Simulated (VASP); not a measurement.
# Si (Fd-3m) in VASP: single point with PBE

Aim: the single point of Si with PBE.

All numbers are computed with VASP 6.6.1; they aren't measurements. Logs are shortened: lines on timing, memory, paths and dates and some standing lists are left out, and cuts for length are marked.

## (1) The cell of the first run

Symmetry: Fd-3m, No. 227, cubic system. Conventional cell: a = 5.470 Å, b = 5.470 Å, c = 5.470 Å, α = 90.00°, β = 90.00°, γ = 90.00°. Si (site symmetry -43m) has 4 Si at 2.37 Å within 3.1 Å.

## (2) Single point, PBE, collinear spin

Contents of INCAR:

```
  ALGO = Normal
  EDIFF = 1E-6
  ENCUT = 500
  GGA = PE
  GGA_COMPAT = False
  ISIF = 2
  ISMEAR = 0
  ISPIN = 2
  LASPH = True
  LCHARG = False
  LORBIT = 11
  LREAL = False
  LWAVE = False
  MAGMOM = 0.2 0.2
  NBANDS = 15
  NELM = 200
  PREC = Accurate
  SIGMA = 0.02
```

Contents of KPOINTS:

```
k-points
0
Gamma
  8 8 8
```

Contents of POSCAR:

```
Si
1.0
    0.0000000000      2.7350468774      2.7350468774
    2.7350468774      0.0000000000      2.7350468774
    2.7350468774      2.7350468774      0.0000000000
Si
2
Direct
    0.7500000000      0.7500000000      0.7500000000
    0.5000000000      0.5000000000      0.5000000000
```

Potentials or basis: VASP PAW PBE potentials, release 64 (Si).

Launch:

```sh
cat potpaw_PBE.64/Si/POTCAR > POTCAR
mpirun -np 1 vasp_std > vasp.out
```

OUTCAR:

```text
EDIFF = 1E-6
   ENCUT = 500
   GGA = PE
   ISIF = 2
   ISMEAR = 0
   ISPIN = 2
   LASPH = True
   LORBIT = 11
   LREAL = False
   NELM = 200
   PREC = Accurate

 ion  position               nearest neighbor table
   1  0.750  0.750  0.750-   2 2.37   2 2.37   2 2.37   2 2.37
   2  0.500  0.500  0.500-   1 2.37   1 2.37   1 2.37   1 2.37

  LATTYP: Found a face centered cubic cell.
 ALAT       =     5.4700937548

  Lattice vectors:

 A1 = (   0.0000000000,   2.7350468774,   2.7350468774)
 A2 = (   2.7350468774,   0.0000000000,   2.7350468774)
 A3 = (   2.7350468774,   2.7350468774,   0.0000000000)

Analysis of symmetry for initial positions (statically):
=====================================================================
 Subroutine PRICEL returns:
 Original cell was already a primitive cell.

 Routine SETGRP: Setting up the symmetry group for a
 face centered cubic supercell.

 Subroutine GETGRP returns: Found 48 space group operations
 (whereof 24 operations were pure point group operations)
 out of a pool of 48 trial point group operations.

The static configuration has the point symmetry T_d .
 The point group associated with its full space group is O_h .

Analysis of symmetry for dynamics (positions and initial velocities):
=====================================================================
 Subroutine PRICEL returns:
 Original cell was already a primitive cell.

 Routine SETGRP: Setting up the symmetry group for a
 face centered cubic supercell.

 Subroutine GETGRP returns: Found 48 space group operations
 (whereof 24 operations were pure point group operations)
 out of a pool of 48 trial point group operations.

The dynamic configuration has the point symmetry T_d .
 The point group associated with its full space group is O_h .

Analysis of structural, dynamic, and magnetic symmetry:
=====================================================================
 Subroutine PRICEL returns:
 Original cell was already a primitive cell.

 Routine SETGRP: Setting up the symmetry group for a
 face centered cubic supercell.

 Subroutine GETGRP returns: Found 48 space group operations
 (whereof 24 operations were pure point group operations)
 out of a pool of 48 trial point group operations.

The overall configuration has the point symmetry T_d .
 The point group associated with its full space group is O_h .

 Subroutine INISYM returns: Found 48 space group operations
 (whereof 24 operations are pure point group operations),
 and found     1 'primitive' translations

----------------------------------------------------------------------------------------

                                     Primitive cell

  volume of cell :      40.9189

  direct lattice vectors                    reciprocal lattice vectors
     0.000000000  2.735046877  2.735046877    -0.182812223  0.182812223  0.182812223
     2.735046877  0.000000000  2.735046877     0.182812223 -0.182812223  0.182812223
     2.735046877  2.735046877  0.000000000     0.182812223  0.182812223 -0.182812223

  length of vectors
     3.867940388  3.867940388  3.867940388     0.316640059  0.316640059  0.316640059

  position of ions in fractional coordinates (direct lattice)
     0.750000000  0.750000000  0.750000000
     0.500000000  0.500000000  0.500000000

  ion indices of the primitive-cell ions
   primitive index   ion index
                 1           1
                 2           2

----------------------------------------------------------------------------------------

 KPOINTS: k-points

Automatic generation of k-mesh.
 Grid dimensions read from file:
 generate k-points for:    8    8    8

 Generating k-lattice:

  Cartesian coordinates                     Fractional coordinates (reciprocal lattice)
    -0.022851528  0.022851528  0.022851528     0.125000000  0.000000000  0.000000000
     0.022851528 -0.022851528  0.022851528     0.000000000  0.125000000  0.000000000
     0.022851528  0.022851528 -0.022851528     0.000000000  0.000000000  0.125000000

  Length of vectors
     0.039580007  0.039580007  0.039580007

  Shift w.r.t. Gamma in fractional coordinates (k-lattice)
     0.000000000  0.000000000  0.000000000
[... 41 lines left out ...]
 SYSTEM =  unknown system
   PREC   = accura    normal or accurate (medium, high low for compatibility)
   ISTART =      0    job   : 0-new  1-cont  2-samecut
   ICHARG =      2    charge: 1-file 2-atom 10-const
   ISPIN  =      2    spin polarized calculation?
   LNONCOLLINEAR =      F non collinear calculations
   LSORBIT =      F    spin-orbit coupling
   LASPH  =      T    aspherical Exc in radial PAW
   ENCUT  =  500.0 eV  36.75 Ry    6.06 a.u.   7.05  7.05  7.05*2*pi/ulx,y,z
   NELM   =    200;   NELMIN=  2; NELMDL= -5     # of ELM steps
   EDIFF  = 0.1E-05   stopping-criterion for ELM
   LREAL  =      F    real-space projection
   EDIFFG = 0.1E-04   stopping-criterion for IOM
   NSW    =      0    number of steps for IOM
   IBRION =     -1    ionic relax: 0-MD 1-quasi-New 2-CG
   NFREE  =      0    steps in history (QN), initial steepest desc. (CG)
   ISIF   =      2    stress and relaxation
   ISYM   =      2    0-nonsym 1-usesym 2-fastsym
   POTIM  = 0.5000    time-step for ionic-motion
   TEBEG  =    0.0;   TEEND  =   0.0 temperature during run
   PSTRESS=    0.0 pullay stress
   NELECT =       8.0000    total number of electrons
   NUPDOWN=      -1.0000    fix difference up-down
   EMIN   =  10.00;   EMAX   =-10.00  energy-range for DOS
   EFERMI =   0.00;   METHOD = LEGACY
   ISMEAR =     0;   SIGMA  =   0.02  broadening in eV -4-tet -1-fermi 0-gaus
   EFERMI_NEDOS =   21; number of points for ismear=-14 and -15
   IALGO  =     38    algorithm
   IMIX   =      4    mixing-type and parameters
     AMIX     =   0.40;   BMIX     =  1.00
     AMIX_MAG =   1.60;   BMIX_MAG =  1.00
  volume/ion in A,a.u.               =      20.46       138.07
  Fermi-wavevector in a.u.,A,eV,Ry     =   0.950160  1.795542 12.283393  0.902804
  Thomas-Fermi vector in A             =   2.078511
   LORBIT       =     11    0 simple, 1 ext, 2 COOP (PROOUT), +10 PAW based schemes
   GGA     = PE    functional components
   LHFCALC =     F    Hartree Fock is set to
   AEXX    =    0.0000 exact exchange contribution
   IVDW    =     0    specifies the selected vdW correction
   LEPSILON=     F    determine dielectric tensor
   LRPA    =     F    only Hartree local field effects (RPA)
 spin polarized calculation
 Gauss-broadening in eV      SIGMA  =   0.02
  energy-cutoff  :      500.00
  volume of cell :       40.92
 maximum number of plane-waves:      1056
   NGX = 15   NGY = 15   NGZ = 15

 number of electron       8.0000000 magnetization       0.0000192

 number of electron       8.0000000 magnetization      -0.0000208

 Free energy of the ion-electron system (eV)
  ---------------------------------------------------
  ext. energy  EPLUGINS =         0.00000000
  ---------------------------------------------------
  free energy    TOTEN  =       -10.84606306 eV

  energy without entropy =      -10.84606306  energy(sigma->0) =      -10.84606306

 E-fermi :   5.7681     XC(G=0):  -9.3235

 val. band max:        5.6100429329   @ k =   0.0000   0.0000   0.0000
 cond. band min:       6.2612255952   @ k =   0.3750   0.3750   0.0000
 fundamental gap:      0.6511826623
 Fermi energy:         5.7680816322

 spin component 1

 k-point     1 :       0.0000    0.0000    0.0000
  band No.  band energies     occupation
      1      -6.1998      1.00000
      2       5.6100      1.00000
      3       5.6100      1.00000
      4       5.6100      1.00000
      5       8.1661      0.00000
      6       8.1661      0.00000
      7       8.1661      0.00000
      8       8.7355      0.00000
      9      13.3182      0.00000
     10      13.3182      0.00000
     11      13.4847      0.00000
     12      16.7892      0.00000
     13      16.7892      0.00000
     14      16.7892      0.00000
[... 403 lines left out ...]
      4       3.5009      1.00000
      5       8.6321      0.00000
      6       8.7566      0.00000
      7      11.4546      0.00000
      8      12.6745      0.00000
      9      12.9142      0.00000
     10      16.1154      0.00000
     11      17.1585      0.00000
     12      17.8802      0.00000
     13      20.8883      0.00000
     14      21.0032      0.00000
     15      23.5175      0.00000

 [... further k-points ...]

 spin component 2

 k-point     1 :       0.0000    0.0000    0.0000
  band No.  band energies     occupation
      1      -6.1998      1.00000
      2       5.6100      1.00000
      3       5.6100      1.00000
      4       5.6100      1.00000
      5       8.1661      0.00000
      6       8.1661      0.00000
      7       8.1661      0.00000
      8       8.7355      0.00000
      9      13.3181      0.00000
     10      13.3181      0.00000
     11      13.4846      0.00000
     12      16.7891      0.00000
     13      16.7891      0.00000
     14      16.7891      0.00000
[... 403 lines left out ...]
      4       3.5009      1.00000
      5       8.6321      0.00000
      6       8.7566      0.00000
      7      11.4546      0.00000
      8      12.6744      0.00000
      9      12.9141      0.00000
     10      16.1153      0.00000
     11      17.1585      0.00000
     12      17.8801      0.00000
     13      20.8882      0.00000
     14      21.0032      0.00000
     15      23.5175      0.00000

 [... further k-points ...]

------------------------ aborting loop because EDIFF is reached ----------------------------------------

  FORCE on cell =-STRESS in cart. coord.  units (eV):
  Direction    XX          YY          ZZ          XY          YZ          ZX
  --------------------------------------------------------------------------------------
  -------------------------------------------------------------------------------------
  Total       -0.0173691     -0.0173691     -0.0173691      0.0000000      0.0000000     -0.0000000
  in kB       -0.6800855     -0.6800855     -0.6800855      0.0000000      0.0000000     -0.0000000
  external PRESSURE =      -0.6800855 kB  Pullay stress =       0.0000000 kB

 VOLUME and BASIS-vectors are now :
 -----------------------------------------------------------------------------
  energy-cutoff  :      500.00
  volume of cell :       40.92
      direct lattice vectors                 reciprocal lattice vectors
     0.000000000  2.735046877  2.735046877    -0.182812223  0.182812223  0.182812223
     2.735046877  0.000000000  2.735046877     0.182812223 -0.182812223  0.182812223
     2.735046877  2.735046877  0.000000000     0.182812223  0.182812223 -0.182812223

 POSITION                                       TOTAL-FORCE (eV/Angst)
 -----------------------------------------------------------------------------------
      4.10257      4.10257      4.10257         0.000000      0.000000      0.000000
      2.73505      2.73505      2.73505        -0.000000     -0.000000     -0.000000
 -----------------------------------------------------------------------------------
    total drift:                               -0.000000      0.000000     -0.000000

  FREE ENERGIE OF THE ION-ELECTRON SYSTEM (eV)
  ---------------------------------------------------
  free  energy   TOTEN  =       -10.8460630599 eV

  energy  without entropy=      -10.8460630599  energy(sigma->0) =      -10.84606306

 total charge

# of ion       s       p       d       tot
------------------------------------------
    1        0.750   0.928   0.000   1.678
    2        0.750   0.928   0.000   1.678
--------------------------------------------------
tot          1.501   1.856   0.000   3.357

 magnetization (x)

# of ion       s       p       d       tot
------------------------------------------
    1       -0.000   0.000   0.000   0.000
    2       -0.000   0.000   0.000   0.000
--------------------------------------------------
tot         -0.000   0.000   0.000   0.000
```

It took 33 s on 1 thread of Intel Xeon (Emerald Rapids), shared host; peak memory 0.17 GiB.

Results:

* Free energy: -10.8461 eV
* Pressure: -0.1 GPa
* Band gap on the k mesh: 0.65 eV (least direct gap 2.56 eV)
* Net moment: 0.00 μB per cell
* Valence electrons inside the program's atomic spheres: Si 1.68
